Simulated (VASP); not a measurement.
# Al2H3 (P-3m1) in VASP: a series of runs

The runs below take Al2H3 through single point, relaxation of cell and atoms, with PBE.

Everything below comes from runs of VASP 6.6.1. Logs are shortened: lines on timing, memory, paths and dates and some standing lists are left out, and cuts for length are marked.

**1. The cell of the first run**

It takes space group P-3m1 (No. 164, trigonal). Conventional cell: a = 3.218 Å, b = 3.218 Å, c = 4.938 Å, α = 90.00°, β = 90.00°, γ = 120.00°. Within 2.6 Å of Al (site symmetry 3m) lie 7 H at 1.97 to 2.18 Å. Within 2.9 Å of H (site symmetry -3m) lie 6 Al at 2.18 Å and 6 H at 2.59 Å. H (site symmetry 3m) has 4 Al at 1.97 to 2.00 Å and 6 H at 2.29 to 2.59 Å within 2.6 Å.

The cell was generated, and may not be a known phase.

**2. Single point, PBE**

The input, INCAR:

```
ALGO = Normal
EDIFF = 1E-6
ENCUT = 520
GGA = PE
ISIF = 2
ISMEAR = 0
LASPH = True
LCHARG = True
LELF = True
LREAL = False
LVHAR = True
LWAVE = False
NBANDS = 12
NELM = 60
PREC = Accurate
SIGMA = 0.1
```

The input, KPOINTS:

```
k-points
0
Gamma
  12 12 8
```

The input, POSCAR:

```
Al2H3
1.0
    3.2177585503      0.0000000000      0.0000000000
   -1.6088792752      2.7866606478      0.0000000000
    0.0000000000      0.0000000000      4.9377289044
Al H
2 3
Direct
    0.3333333333      0.6666666667      0.2295924606
    0.6666666667      0.3333333333      0.7704075394
    0.0000000000      0.0000000000      0.0000000000
    0.3333333333      0.6666666667      0.6351294609
    0.6666666667      0.3333333333      0.3648705391
```

Potentials or basis: VASP PAW PBE potentials, release 64 (Al, H).

Command:

```
> cat potpaw_PBE.64/Al/POTCAR potpaw_PBE.64/H/POTCAR > POTCAR
> mpirun -np 1 vasp_std > vasp.out
```

OUTCAR:

```text
EDIFF = 1E-6
   ENCUT = 520
   GGA = PE
   ISIF = 2
   ISMEAR = 0
   LASPH = True
   LREAL = False
   NELM = 60
   PREC = Accurate

 ion  position               nearest neighbor table
   1  0.333  0.667  0.230-   5 1.97   5 1.97   5 1.97   4 2.00   2 2.93   2 2.93   2 2.93   2 3.25
                             2 3.25   2 3.25
   2  0.667  0.333  0.770-   4 1.97   4 1.97   4 1.97   5 2.00   1 2.93   1 2.93   1 2.93   1 3.25
                             1 3.25   1 3.25
   3  0.000  0.000  0.000-
   4  0.333  0.667  0.635-   2 1.97   2 1.97   2 1.97   1 2.00
   5  0.667  0.333  0.365-   1 1.97   1 1.97   1 1.97   2 2.00

  LATTYP: Found a hexagonal cell.
 ALAT       =     3.2177585503
 C/A-ratio  =     1.5345243676

  Lattice vectors:

 A1 = (   3.2177585503,   0.0000000000,   0.0000000000)
 A2 = (  -1.6088792752,   2.7866606478,   0.0000000000)
 A3 = (   0.0000000000,   0.0000000000,   4.9377289044)

Analysis of symmetry for initial positions (statically):
=====================================================================
 Subroutine PRICEL returns:
 Original cell was already a primitive cell.

 Routine SETGRP: Setting up the symmetry group for a
 hexagonal supercell.

 Subroutine GETGRP returns: Found 12 space group operations
 (whereof 12 operations were pure point group operations)
 out of a pool of 24 trial point group operations.

The static configuration has the point symmetry D_3d.

Analysis of symmetry for dynamics (positions and initial velocities):
=====================================================================
 Subroutine PRICEL returns:
 Original cell was already a primitive cell.

 Routine SETGRP: Setting up the symmetry group for a
 hexagonal supercell.

 Subroutine GETGRP returns: Found 12 space group operations
 (whereof 12 operations were pure point group operations)
 out of a pool of 24 trial point group operations.

The dynamic configuration has the point symmetry D_3d.

 Subroutine INISYM returns: Found 12 space group operations
 (whereof 12 operations are pure point group operations),
 and found     1 'primitive' translations

----------------------------------------------------------------------------------------

                                     Primitive cell

  volume of cell :      44.2756

  direct lattice vectors                    reciprocal lattice vectors
     3.217758550  0.000000000  0.000000000     0.310775338  0.179426225  0.000000000
    -1.608879275  2.786660648  0.000000000     0.000000000  0.358852450  0.000000000
     0.000000000  0.000000000  4.937728904     0.000000000  0.000000000  0.202522257

  length of vectors
     3.217758550  3.217758550  4.937728904     0.358852450  0.358852450  0.202522257

  position of ions in fractional coordinates (direct lattice)
     0.333333333  0.666666667  0.229592461
     0.666666667  0.333333333  0.770407539
     0.000000000  0.000000000  0.000000000
     0.333333333  0.666666667  0.635129461
     0.666666667  0.333333333  0.364870539

  ion indices of the primitive-cell ions
   primitive index   ion index
                 1           1
                 2           2
                 3           3
                 4           4
                 5           5

----------------------------------------------------------------------------------------

 KPOINTS: k-points

Automatic generation of k-mesh.
 Grid dimensions read from file:
 generate k-points for:   12   12    8

 Generating k-lattice:

  Cartesian coordinates                     Fractional coordinates (reciprocal lattice)
     0.025897945  0.014952185  0.000000000     0.083333333 -0.000000000  0.000000000
     0.000000000  0.029904371  0.000000000     0.000000000  0.083333333  0.000000000
     0.000000000  0.000000000  0.025315282     0.000000000  0.000000000  0.125000000

  Length of vectors
     0.029904371  0.029904371  0.025315282

  Shift w.r.t. Gamma in fractional coordinates (k-lattice)
     0.000000000  0.000000000  0.000000000

 Subroutine IBZKPT returns following result:
 ===========================================

 Found    131 irreducible k-points:

 Following reciprocal coordinates:
            Coordinates               Weight
  0.000000  0.000000  0.000000      1.000000
  0.083333  0.000000  0.000000      6.000000
  0.166667  0.000000  0.000000      6.000000
  0.250000  0.000000  0.000000      6.000000
  0.333333  0.000000  0.000000      6.000000
  0.416667  0.000000  0.000000      6.000000
[... 16 lines left out ...]
  0.166667  0.000000  0.125000      6.000000
  0.000000  0.166667  0.125000      6.000000
 [... further k-points ...]
   k-points           NKPTS =    131   k-points in BZ     NKDIM =    131   number of bands    NBANDS=     12
   number of dos      NEDOS =    301   number of ions     NIONS =      5
   total plane-waves  NPLWV =  23040
   dimension x,y,z NGX =    24 NGY =   24 NGZ =   40
   dimension x,y,z NGXF=    48 NGYF=   48 NGZF=   80
   ions per type =               2   3
   NGX,Y,Z   is equivalent  to a cutoff of  12.40, 12.40, 13.47 a.u.
   NGXF,Y,Z  is equivalent  to a cutoff of  24.80, 24.80, 26.93 a.u.
 SYSTEM =  unknown system
   PREC   = accura    normal or accurate (medium, high low for compatibility)
   ISTART =      0    job   : 0-new  1-cont  2-samecut
   ICHARG =      2    charge: 1-file 2-atom 10-const
   ISPIN  =      1    spin polarized calculation?
   LNONCOLLINEAR =      F non collinear calculations
   LSORBIT =      F    spin-orbit coupling
   LASPH  =      T    aspherical Exc in radial PAW
   ENCUT  =  520.0 eV  38.22 Ry    6.18 a.u.   5.98  5.98  9.18*2*pi/ulx,y,z
   NELM   =     60;   NELMIN=  2; NELMDL= -5     # of ELM steps
   EDIFF  = 0.1E-05   stopping-criterion for ELM
   LREAL  =      F    real-space projection
   EDIFFG = 0.1E-04   stopping-criterion for IOM
   NSW    =      0    number of steps for IOM
   IBRION =     -1    ionic relax: 0-MD 1-quasi-New 2-CG
   NFREE  =      0    steps in history (QN), initial steepest desc. (CG)
   ISIF   =      2    stress and relaxation
   ISYM   =      2    0-nonsym 1-usesym 2-fastsym
   POTIM  = 0.5000    time-step for ionic-motion
   TEBEG  =    0.0;   TEEND  =   0.0 temperature during run
   PSTRESS=    0.0 pullay stress
   NELECT =       9.0000    total number of electrons
   NUPDOWN=      -1.0000    fix difference up-down
   EMIN   =  10.00;   EMAX   =-10.00  energy-range for DOS
   EFERMI =   0.00;   METHOD = LEGACY
   ISMEAR =     0;   SIGMA  =   0.10  broadening in eV -4-tet -1-fermi 0-gaus
   EFERMI_NEDOS =   21; number of points for ismear=-14 and -15
   IALGO  =     38    algorithm
   IMIX   =      4    mixing-type and parameters
     AMIX     =   0.40;   BMIX     =  1.00
     AMIX_MAG =   1.60;   BMIX_MAG =  1.00
  volume/ion in A,a.u.               =       8.86        59.76
  Fermi-wavevector in a.u.,A,eV,Ry     =   0.962574  1.819001 12.606457  0.926548
  Thomas-Fermi vector in A             =   2.092045
   LORBIT       =      0    0 simple, 1 ext, 2 COOP (PROOUT), +10 PAW based schemes
   GGA     = PE    functional components
   LHFCALC =     F    Hartree Fock is set to
   AEXX    =    0.0000 exact exchange contribution
   IVDW    =     0    specifies the selected vdW correction
   LEPSILON=     F    determine dielectric tensor
   LRPA    =     F    only Hartree local field effects (RPA)
 non-spin polarized calculation
 Gauss-broadening in eV      SIGMA  =   0.10
  energy-cutoff  :      520.00
  volume of cell :       44.28
 maximum number of plane-waves:      1212
   NGX = 11   NGY = 11   NGZ = 19

 number of electron       9.0000000 magnetization

 Free energy of the ion-electron system (eV)
  ---------------------------------------------------
  ext. energy  EPLUGINS =         0.00000000
  ---------------------------------------------------
  free energy    TOTEN  =       -15.59238602 eV

  energy without entropy =      -15.58589983  energy(sigma->0) =      -15.58914292

 E-fermi :   6.7763     XC(G=0): -10.0588

 val. band max:        6.7732170727   @ k =   0.2500   0.0833   0.0000
 cond. band min:       6.8083035592   @ k =  -0.2500  -0.4167   0.1250
 fundamental gap:      0.0350864865
 Fermi energy:         6.7762860471

 k-point     1 :       0.0000    0.0000    0.0000
  band No.  band energies     occupation
      1      -5.8882      2.00000
      2      -0.5637      2.00000
      3       0.0261      2.00000
      4      10.1026      0.00000
      5      11.4460      0.00000
      6      12.6421      0.00000
      7      12.6421      0.00000
      8      13.7190      0.00000
      9      13.7190      0.00000
     10      16.1467      0.00000
     11      17.2725      0.00000
     12      17.3488      0.00000

 k-point     2 :       0.0833    0.0000    0.0000
  band No.  band energies     occupation
      1      -5.7624      2.00000
      2      -0.4637      2.00000
      3       0.1271      2.00000
      4       9.1766      0.00000
      5      10.3956      0.00000
      6      11.7758      0.00000
      7      12.7670      0.00000
      8      14.7888      0.00000
      9      14.9436      0.00000
     10      15.0357      0.00000
     11      16.5365      0.00000
     12      16.7797      0.00000

 k-point     3 :       0.1667    0.0000    0.0000
  band No.  band energies     occupation
      1      -5.3866      2.00000
      2      -0.1757      2.00000
      3       0.4129      2.00000
      4       7.2483      0.00000
      5       9.1150      0.00000
      6      10.7502      0.00000
      7      12.8612      0.00000
      8      13.0265      0.00000
      9      14.2129      0.00000
     10      15.6798      0.00000
     11      15.7810      0.00000
     12      16.3643      0.00000

 k-point     4 :       0.2500    0.0000    0.0000
  band No.  band energies     occupation
      1      -4.7664      2.00000
      2       0.2352      2.00000
      3       0.8172      2.00000
      4       5.3784      2.00000
      5       7.9927      0.00000
      6       9.9305      0.00000
      7      10.7553      0.00000
      8      12.1025      0.00000
      9      13.5315      0.00000
     10      15.0049      0.00000
     11      15.1599      0.00000
     12      15.8668      0.00000

 k-point     5 :       0.3333    0.0000    0.0000
  band No.  band energies     occupation
      1      -3.9133      2.00000
      2       0.4043      2.00000
      3       1.2714      2.00000
      4       4.1972      2.00000
      5       6.9474      0.01554
      6       8.8244      0.00000
      7       9.3409      0.00000
      8      10.9108      0.00000
      9      13.2494      0.00000
     10      14.4684      0.00000
     11      14.6887      0.00000
     12      15.2725      0.00000
[... 228 lines left out ...]
      1      -5.6716      2.00000
      2      -1.4574      2.00000
      3       1.2240      2.00000
      4       9.1794      0.00000
      5      10.5909      0.00000
      6      11.8591      0.00000
      7      12.4714      0.00000
      8      14.0874      0.00000
      9      14.8885      0.00000
     10      15.2417      0.00000
     11      15.6937      0.00000
     12      15.8799      0.00000

 k-point    22 :       0.0000    0.0833    0.1250
  band No.  band energies     occupation
      1      -5.6715      2.00000
      2      -1.4596      2.00000
      3       1.2300      2.00000
      4       9.2252      0.00000
      5      10.2961      0.00000
      6      11.8574      0.00000
      7      12.9799      0.00000
      8      14.4838      0.00000
      9      14.7823      0.00000
     10      14.7966      0.00000
     11      15.8829      0.00000
     12      16.0855      0.00000

 k-point    23 :       0.1667    0.0000    0.1250
  band No.  band energies     occupation
      1      -5.2968      2.00000
      2      -1.1273      2.00000
      3       1.4246      2.00000
      4       7.3993      0.00000
      5       9.3371      0.00000
      6      10.8341      0.00000
      7      11.7986      0.00000
      8      12.4749      0.00000
      9      14.8773      0.00000
     10      14.9088      0.00000
     11      16.2773      0.00000
     12      16.4726      0.00000

 k-point    24 :       0.0000    0.1667    0.1250
  band No.  band energies     occupation
      1      -5.2960      2.00000
      2      -1.1487      2.00000
      3       1.4858      2.00000
      4       7.3003      0.00000
      5       8.9171      0.00000
      6      10.8318      0.00000
      7      12.6941      0.00000
      8      13.7317      0.00000
      9      14.1086      0.00000
     10      14.8332      0.00000
     11      15.0861      0.00000
     12      16.2152      0.00000

 [... further k-points ...]

------------------------ aborting loop because EDIFF is reached ----------------------------------------

  FORCE on cell =-STRESS in cart. coord.  units (eV):
  Direction    XX          YY          ZZ          XY          YZ          ZX
  --------------------------------------------------------------------------------------
  -------------------------------------------------------------------------------------
  Total       -0.0277634     -0.0277634     -0.0272268      0.0000000      0.0000000      0.0000000
  in kB       -1.0046589     -1.0046589     -0.9852418      0.0000000      0.0000000      0.0000000
  external PRESSURE =      -0.9981865 kB  Pullay stress =       0.0000000 kB

 VOLUME and BASIS-vectors are now :
 -----------------------------------------------------------------------------
  energy-cutoff  :      520.00
  volume of cell :       44.28
      direct lattice vectors                 reciprocal lattice vectors
     3.217758550  0.000000000  0.000000000     0.310775338  0.179426225  0.000000000
    -1.608879275  2.786660648  0.000000000     0.000000000  0.358852450  0.000000000
     0.000000000  0.000000000  4.937728904     0.000000000  0.000000000  0.202522257

 POSITION                                       TOTAL-FORCE (eV/Angst)
 -----------------------------------------------------------------------------------
     -0.00000      1.85777      1.13367         0.000000     -0.000000      0.001933
      1.60888      0.92889      3.80406        -0.000000      0.000000     -0.001933
      0.00000      0.00000      0.00000         0.000000      0.000000      0.000000
     -0.00000      1.85777      3.13610         0.000000      0.000000     -0.003657
      1.60888      0.92889      1.80163        -0.000000     -0.000000      0.003657
 -----------------------------------------------------------------------------------
    total drift:                               -0.000000      0.000000     -0.000000

  FREE ENERGIE OF THE ION-ELECTRON SYSTEM (eV)
  ---------------------------------------------------
  free  energy   TOTEN  =       -15.5923860156 eV

  energy  without entropy=      -15.5858998300  energy(sigma->0) =      -15.58914292
```

Wall time 30 s (1 thread of AMD EPYC 9R45 (Zen 5), shared host); peak memory 0.16 GiB.

What came out:

```yaml
Free_energy: -15.5924 eV
Pressure: -0.1 GPa
Largest_force: 0.004 eV/Å
Band_gap_on_the_k_mesh: zero (an odd number of electrons rules out a gap without spin polarisation)
```

Forces on the atoms (eV/Å):
```
Al   0.000  0.000  0.002
Al   0.000  0.000 -0.002
H    0.000  0.000  0.000
H    0.000  0.000 -0.004
H    0.000  0.000  0.004
```

Caveat: an odd number of electrons without spin polarisation forces a metal; a magnetic or distorted state may lie lower.

**3. Relaxation of cell and atoms, PBE**

This run uses another cell than the first one, of 8.97 Å³/atom.

The input, INCAR:

```
PREC = Accurate ; ENCUT = 600
EDIFF = 1E-6 ; ISMEAR = 0
SIGMA = 0.1 ; LREAL = False
LASPH = True ; NELM = 100
ALGO = Normal ; ISIF = 3
LWAVE = False ; LCHARG = False
GGA = PE ; IBRION = 2
NSW = 100 ; EDIFFG = -0.01
```

The input, KPOINTS:

```
Automatic mesh
0
Gamma
  12 12 8
```

The input, POSCAR:

```
Al2H3
1.0
    3.3956165393      0.0000000000      0.0000000000
   -1.6978082697      2.9406901846      0.0000000000
    0.0000000000      0.0000000000      4.4933898182
Al H
2 3
Direct
    0.3333333333      0.6666666667      0.2331292255
    0.6666666667      0.3333333333      0.7668707745
    0.0000000000      0.0000000000      0.0000000000
    0.3333333333      0.6666666667      0.6480391179
    0.6666666667      0.3333333333      0.3519608821
```

Potentials or basis: VASP PAW PBE potentials, release 64 (Al, H).

Command:

```
> cat potpaw_PBE.64/Al/POTCAR potpaw_PBE.64/H/POTCAR > POTCAR
> mpirun -np 1 vasp_std > vasp.out
```

Wall time 2.2 min (1 thread of AMD EPYC 9R45 (Zen 5), shared host); peak memory 0.18 GiB.

The run converged. Its results:

```
Free energy                           : -15.5930 eV
Relaxed volume                        : 8.84 Å³/atom
Relaxed cell                          : a = 3.216 Å, b = 3.216 Å, c = 4.934 Å, α = 90.00°, β = 90.00°, γ = 120.00°
Space group after relaxing (to 0.1 Å) : P-3m1 (No. 164)
Energy gained by relaxing             : 6.3 meV/atom
Ionic steps                           : 12
Pressure after relaxing               : 0.1 GPa
Largest force after relaxing          : 0.006 eV/Å
Band gap on the k mesh                : zero (an odd number of electrons rules out a gap without spin polarisation)
```

Forces in eV/Å, atoms in the order of the input:
```
Al   0.000  0.000  0.006
Al   0.000  0.000 -0.006
H    0.000  0.000  0.000
H    0.000  0.000  0.003
H    0.000  0.000 -0.003
```

Step by step:
| step | energy change (eV) | largest force (eV/Å) | pressure (GPa) | volume (Å³) |
| --- | --- | --- | --- | --- |
| 1 | 0.0000 | 0.0453 | 0.05 | 44.87 |
| 2 | -0.0046 | 0.0540 | -0.03 | 44.88 |
| 3 | -0.0142 | 0.0711 | -0.29 | 44.92 |
| 4 | -0.0229 | 0.0819 | -0.61 | 44.94 |
| 5 | -0.0261 | 0.0487 | -0.58 | 44.77 |
| 6 | -0.0268 | 0.0724 | -0.76 | 44.91 |
| 7 | -0.0288 | 0.0562 | -0.73 | 44.85 |
| 8 | -0.0291 | 0.0353 | 0.86 | 43.69 |
| 9 | -0.0306 | 0.0442 | 0.08 | 44.24 |
| 10 | -0.0314 | 0.0125 | -0.02 | 44.27 |
| 11 | -0.0315 | 0.0113 | -0.05 | 44.29 |
| 12 | -0.0315 | 0.0063 | 0.07 | 44.21 |

Final structure:
```
Al H
1.0
     3.21629    0.00000    0.00000
    -1.60815    2.78539    0.00000
     0.00000    0.00000    4.93446
Al H
2 3
Direct
  0.33333 0.66667 0.22946
  0.66667 0.33333 0.77054
  0.00000 0.00000 0.00000
  0.33333 0.66667 0.63462
  0.66667 0.33333 0.36538
```

Levels at points of the mesh, in eV from the Fermi level:
```tsv
k point	band 2	band 3	band 4	band 5	band 6	band 7
(0.00, 0.00, 0.00)	-7.35	-6.74	3.32	4.68	5.87	5.87
(0.50, 0.00, 0.00)	-8.14	-4.65	-2.27	-0.89	-0.56	2.09
(0.00, 0.00, 0.50)	-11.22	-2.32	2.01	5.17	5.46	7.12
(0.50, 0.00, 0.50)	-7.06	-6.88	-4.61	1.57	1.99	3.17
```

Caveat: an odd number of electrons without spin polarisation forces a metal; a magnetic or distorted state may lie lower.

The gap in the log of VASP goes by the Fermi energy; the results here count the filled bands.